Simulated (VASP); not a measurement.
The system is SiC.

```
Si C
1.0
     2.92343    0.00000    0.00000
    -1.46172    2.53177    0.00000
     0.00000    0.00000    4.79873
Si C
2 2
Direct
  0.33333 0.66667 0.49970
  0.66667 0.33333 0.99970
  0.33333 0.66667 0.87530
  0.66667 0.33333 0.37530
```

This cell differs from its parent crystal: strain -4.9%.

Base run:

```yaml
Program: VASP 6.6.1
Functional: PBE
Potentials_or_basis: VASP PAW PBE potentials, release 64 (Si, C)
Cutoff: 520 eV
k_mesh: 12 × 12 × 6
Occupations: fermi-dirac, width 0.02 eV
Spin: no spin polarisation
```

Its results: band gap on the k mesh 1.97 eV (least direct gap 4.27 eV); pressure 49.4 GPa.

The run is repeated on the same cell with these changes: functional from PBE to r2SCAN; occupations from fermi-dirac, width 0.02 eV to gaussian, width 0.01 eV. What comes out?

Band gap on the k mesh 2.41 eV (least direct gap 4.85 eV); pressure 45.9 GPa.

Caveats: the cell stands under pressure; the PAW data sets were made with another functional, which shifts forces and pressure a little (at least some runs).

A k mesh can miss the band edges.

Wall time of the runs with 4 atoms in the input: PBE single point, 19 s; r2SCAN single point, 85 s. They ran on one MPI rank of Intel Xeon Platinum 8488C (Sapphire Rapids). Launch command: `mpirun -np 1 vasp_std > vasp.out`. Each time covers all that its run computed. The hosts were shared with other jobs, which can slow a run.
